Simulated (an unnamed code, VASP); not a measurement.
## Two plane-wave programs on AlBSb2

```
B Sb Al
1.0
     4.02753    0.00000    0.00000
     0.00000    4.02753    0.00000
     0.00000    0.00000    5.91504
B Sb Al
1 2 1
Direct
  0.00000 0.00000 0.00000
  0.00000 0.50000 0.21348
  0.50000 0.00000 0.78652
  0.50000 0.50000 0.50000
```

Alike in both runs: task single point; functional PBE; k mesh 6 × 6 × 4; occupations fermi-dirac, width 0.02 eV; no spin polarisation.

|  | VASP | unnamed code |
| --- | --- | --- |
| version | VASP 6.6.1 | unnamed code |
| potentials or method | VASP PAW PBE potentials, release 64 (B, Sb, Al) | plane waves, PAW |
| plane-wave cutoff (eV) | 520 | 420 |
| valence electrons in the cell | 16 | 36 |

|  | VASP | unnamed code | unnamed code less VASP |
| --- | --- | --- | --- |
| pressure (GPa) | 0.2 | 0.0 | -0.23 |

VASP's potentials hold 16 valence electrons a cell and the unnamed code's 36, so a difference there can come from the potentials and not from the codes.

Spin-orbit coupling is off throughout.

Time and hardware:

- unnamed code: 3.4 s of wall time on 2 threads of an Arm Neoverse V1, started by `dft run input.yaml --threads 2 --pin off --max-ram 2764MiB --backend cpu --events-out ev --progress --plain --runs-dir out`.

Each run was timed once on a host shared with other jobs, which can slow it. A run may also have computed things that aren't shown. The unnamed code was a development build.
